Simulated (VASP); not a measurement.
Input of a VASP 6.6.1 run:

The input INCAR:

```
ALGO     = Normal         # electronic algorithm
EDIFF    = 1E-7           # SCF threshold, eV
ENCUT    = 520            # plane-wave cutoff, eV
GGA      = PE             # functional
ISIF     = 2              # what is computed and relaxed
ISMEAR   = 0              # smearing method
LASPH    = T              # aspherical terms in the spheres
LCHARG   = T              # write CHGCAR
LELF     = T              # ELF
LREAL    = F              # projectors in reciprocal space
LVHAR    = T            
LWAVE    = F              # write WAVECAR
NBANDS   = 26             # bands
NELM     = 100            # most SCF steps
PREC     = Accurate       # precision mode
SIGMA    = 0.05           # smearing width, eV
```

KPOINTS

```
k-points
0
Gamma
  12 12 6
```

File POSCAR:

```
GaN
1.0
    3.1799996605      0.0000000000      0.0000000000
   -1.5899998303      2.7539604900      0.0000000000
    0.0000000000      0.0000000000      5.1660000000
Ga N
2 2
Direct
    0.3333333333      0.6666666667     -0.0464576074
    0.6666666667      0.3333333333      0.5000000000
    0.3333333333      0.6666666667      0.3750000000
    0.6666666667      0.3333333333      0.8750000000
```

Potentials or basis: VASP PAW PBE potentials, release 64 (Ga_d, N).

Run with:

```sh
$ cat potpaw_PBE.64/Ga_d/POTCAR potpaw_PBE.64/N/POTCAR > POTCAR
$ mpirun -np 1 vasp_std > vasp.out
```

Question: What does it give for the band gap on the k mesh?

Answer: 1.62 eV.

Question: What does it give for the largest force?

Answer: 3.109 eV/Å.

Stress tensor (GPa, compression positive):
```
12.46  0.00  0.00
 0.00 12.46  0.00
 0.00  0.00  4.89
```

Caveat: the cell differs from its parent crystal (atom 1 (Ga) moved -0.240 Å towards its neighbour atom 3 (N) at 1.937 Å); the cell stands under pressure; forces of over 1 eV/Å act on the atoms, so gaps and moduli don't describe the material at rest.

Time and hardware: the PBE single point behind this (4 atoms in its input) took 62 s of wall time on one MPI rank of Intel Xeon Platinum 8488C (Sapphire Rapids). The host was shared, so the time is rough.
